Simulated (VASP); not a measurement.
Input of a VASP 6.6.1 run:

File INCAR:

```
PREC = Accurate ; ENCUT = 520
EDIFF = 1E-6 ; ISMEAR = -1
SIGMA = 0.02 ; LREAL = False
LASPH = True ; NELM = 80
ALGO = Normal ; ISIF = 2
LWAVE = False ; LCHARG = True
LDIPOL = True ; IDIPOL = 3
DIPOL = 0.5 0.5 0.302 ; GGA = CA
LELF = True ; LVHAR = True
LVACPOTAV = True ; NBANDS = 19
```

KPOINTS

```
Automatic mesh
0
Gamma
  12 12 1
```

The input POSCAR:

```
CrSeS
1.0
    3.0383515297      0.0000000000      0.0000000000
   -1.5191757648      2.6312896104      0.0000000000
    0.0000000000      0.0000000000     29.8097977360
Cr S Se
1 1 1
Direct
    0.0000000000      0.0000000000      0.3046373193
    0.3333333333      0.6666666667      0.3517187485
    0.6666666667      0.3333333333      0.2493864078
```

Potentials or basis: VASP PAW LDA potentials, release 64 (Cr_pv, S, Se).

Launch:

```sh
$ cat potpaw_LDA.64/Cr_pv/POTCAR potpaw_LDA.64/S/POTCAR potpaw_LDA.64/Se/POTCAR > POTCAR
$ mpirun -np 1 vasp_std > vasp.out
```

**Question.** Predict the band gap on the k mesh.

**Answer.** Zero (filled and empty bands overlap).

**Question.** Predict the largest force.

**Answer.** 0.036 eV/Å.

Forces in eV/Å, atoms in the order of the input:
```
Cr   0.000  0.000  0.036
S    0.000  0.000 -0.002
Se   0.000  0.000 -0.034
```

Caveat: the run has no spin polarisation. With open d or f shells a metallic result of LDA can be an artefact of self-interaction; +U or a hybrid may open a gap.

Cost: the LDA single point behind this (3 atoms in its input) needed 3.4 min of wall time on one MPI rank of Intel Xeon Platinum 8488C (Sapphire Rapids). The host was shared with other jobs.
